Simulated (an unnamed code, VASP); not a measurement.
## Two plane-wave programs on TiSi2

Contents of INCAR:

```
ALGO = Normal
EDIFF = 1E-6
ENCUT = 500
GGA = PS
GGA_COMPAT = False
ISIF = 2
ISMEAR = 0
LASPH = True
LCHARG = False
LREAL = False
LWAVE = False
NBANDS = 29
NELM = 120
PREC = Accurate
SIGMA = 0.15
```

Contents of KPOINTS:

```
k-points
0
Gamma
  10 10 10
```

The input POSCAR:

```
TiSi2
1.0
    1.7585248039     -6.6741239124      0.0000000000
    1.7585248039      6.6741239124      0.0000000000
    0.0000000000      0.0000000000      3.5556151851
Ti Si
2 4
Direct
    0.9054607337      0.1041583197      0.7439424790
    0.1104262165      0.8991928369      0.2439424790
    0.5202689446      0.4316357883      0.7802876052
    0.4479571548      0.5616618986      0.2439424790
    0.2576632783      0.7519557751      0.7439424790
    0.7582236719      0.2513953815      0.2439424790
```

Input for the unnamed code:

```yaml
crystal:
  lattice:
    - [1.7585248039, -6.6741239124, 0.0]
    - [1.7585248039, 6.6741239124, 0.0]
    - [0.0, 0.0, 3.5556151851]
  atoms:
    - { symbol: Ti, position: [0.9054607337, 0.1041583197, 0.743942479] }
    - { symbol: Ti, position: [0.1104262165, 0.8991928369, 0.243942479] }
    - { symbol: Si, position: [0.5202689446, 0.4316357883, 0.7802876052] }
    - { symbol: Si, position: [0.4479571548, 0.5616618986, 0.243942479] }
    - { symbol: Si, position: [0.2576632783, 0.7519557751, 0.743942479] }
    - { symbol: Si, position: [0.7582236719, 0.2513953815, 0.243942479] }
basis:
  ecutwfc: 420
kpoints:
  mp_grid: { grid: [10, 10, 10] }
hamiltonian:
  xc: pbesol
scf:
  occupations: { method: gaussian, width: 0.15 }
output:
  forces: true
  stress: true
  eigenvalues: true
```

Change from the starting cell: atom 3 moved 0.30 Å.

Alike in both runs: task single point; functional PBEsol; k mesh 10 × 10 × 10; occupations gaussian, width 0.15 eV; no spin polarisation.

|  | VASP | unnamed code |
| --- | --- | --- |
| version | VASP 6.6.1 | unnamed code |
| potentials or method | VASP PAW PBE potentials, release 64 (Ti_sv, Si) | scalar-relativistic, plane waves, PAW |
| plane-wave cutoff (eV) | 500 | 420 |
| valence electrons in the cell | 40 | 40 |

```csv
,VASP,unnamed code,unnamed code less VASP
gap on the k mesh at the Fermi level (eV),none,none,-
pressure (GPa),3.9,3.8,-0.14
"traceless stress, the component that is largest in VASP (GPa)",-4.02,-4.01,+0.007
rms of the force components (eV/Å),1.142,1.139,-0.0029
```

VASP's potentials were made for PBE, not for PBEsol. Atom by atom the forces differ by 0.003 eV/Å (rms over components). A gap of «none» marks a metal or a gap that the smearing closes. With one functional, cell and mesh, what is left measures potentials, basis and numerics.

Time and hardware:

- unnamed code: 45 s of wall time on 2 threads of an Arm Neoverse V2, started by `dft run input.yaml --threads 2 --pin off --max-ram 5120MiB --backend cpu --events-out ev --progress --plain --runs-dir out`.

Each time is that of a single run on a host shared with other jobs, which can slow it. A time includes anything else that the run computed. The unnamed code was a development build.
